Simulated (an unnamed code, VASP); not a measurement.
One calculation of MgO, two programs

```
Mg O
1.0
     3.24489    0.00000    0.00000
    -1.62245    2.81016    0.00000
     0.00000    0.00000   28.00000
Mg O
1 1
Direct
  0.33333 0.66667 0.50000
  0.66667 0.33333 0.50000
```

Alike in both runs: functional LDA; k mesh 6 × 6 × 1; occupations gaussian, width 0.1 eV; no spin polarisation.

The unnamed code relaxed the structure, and its values are those at the end. VASP's run is a single point on that final structure, the one shown.

```csv
,VASP,unnamed code
version,VASP 6.6.1,unnamed code
potentials or method,"VASP PAW LDA potentials, release 64 (Mg, O), cutoff 520 eV","scalar-relativistic, plane waves, PAW"
valence electrons in the cell,8,16
```

|  | VASP | unnamed code | unnamed code less VASP |
| --- | --- | --- | --- |
| gap on the k mesh at the Fermi level (eV) | 3.52 | 3.52 | +0.002 |
| least direct gap on the mesh (eV) | 3.83 | 3.82 | -0.002 |

LDA's correlation is that of Perdew and Zunger in VASP and of Perdew and Wang (1992) in the unnamed code. VASP's potentials hold 8 valence electrons a cell and the unnamed code's 16, so a difference there can come from the potentials and not from the codes.

Cost of the runs:

- unnamed code: 4.4 s of wall time on 4 threads of an Intel Xeon 6975P-C (Granite Rapids), started by `dft run input.yaml --threads 4 --pin off --max-ram 12288MiB --backend cpu --events-out ev --progress --plain --runs-dir out`.

Each run was timed once on a host shared with other jobs, which can slow it. The unnamed code's time covers its whole relaxation, of 9 steps. The unnamed code was a development build. These times show the scale of the cost.
